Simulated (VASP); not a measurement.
Set up this calculation in VASP 6.6.1, as the native input.

```
Task                   : single point
Functional             : PBEsol
Potentials or basis    : VASP PAW PBE potentials, release 64 (Ni)
Cutoff                 : 520 eV
k mesh                 : 10 × 10 × 15
Occupations            : fermi-dirac, width 0.1 eV
Spin                   : no spin polarisation
Dipole correction      : no
Further INCAR settings : ALGO = Normal; EDIFF = 1e-06; NBANDS = 22
```

The structure of Ni lies in POSCAR:

```
Ni
1.0
    3.8776388594      0.0000000000      0.0000000000
   -1.9388194297      3.3581337589      0.0000000000
    0.0000000000      0.0000000000      2.3320958877
Ni
3
Direct
    1.0000000000      1.0000000000      0.0000000000
    0.3333333333      0.6666666667      0.5000000000
    0.6666666667      0.3333333333      0.5000000000
```

This cell differs from its parent crystal: volume scaled by 0.96.

These files were run (other wordings do the same):

INCAR

```
  ALGO = Normal
  EDIFF = 1E-6
  ENCUT = 520
  GGA = PS
  ISIF = 2
  ISMEAR = -1
  LASPH = True
  LCHARG = False
  LREAL = False
  LWAVE = False
  NBANDS = 22
  NELM = 80
  PREC = Accurate
  SIGMA = 0.1
```

KPOINTS

```
k-points
0
Gamma
  10 10 15
```

Potentials or basis: VASP PAW PBE potentials, release 64 (Ni).

The run is started by

```bash
$ cat potpaw_PBE.64/Ni/POTCAR > POTCAR
$ mpirun -np 1 vasp_std > vasp.out
```

Results of the run:

| Quantity | Value |
| --- | --- |
| Pressure | 9.9 GPa |
| Band gap on the k mesh | zero (band 15 reaches 10.55 eV, above the bottom of band 16 at 9.93 eV) |

Caveat: the PAW data sets were made with another functional, which shifts forces and pressure a little; the run has no spin polarisation.

It took 64 s on 1 thread of Intel(R) Xeon(R) Platinum 8259CL CPU @ 2.50GHz (Skylake/Cascade Lake) (shared host), peak memory 0.18 GiB.
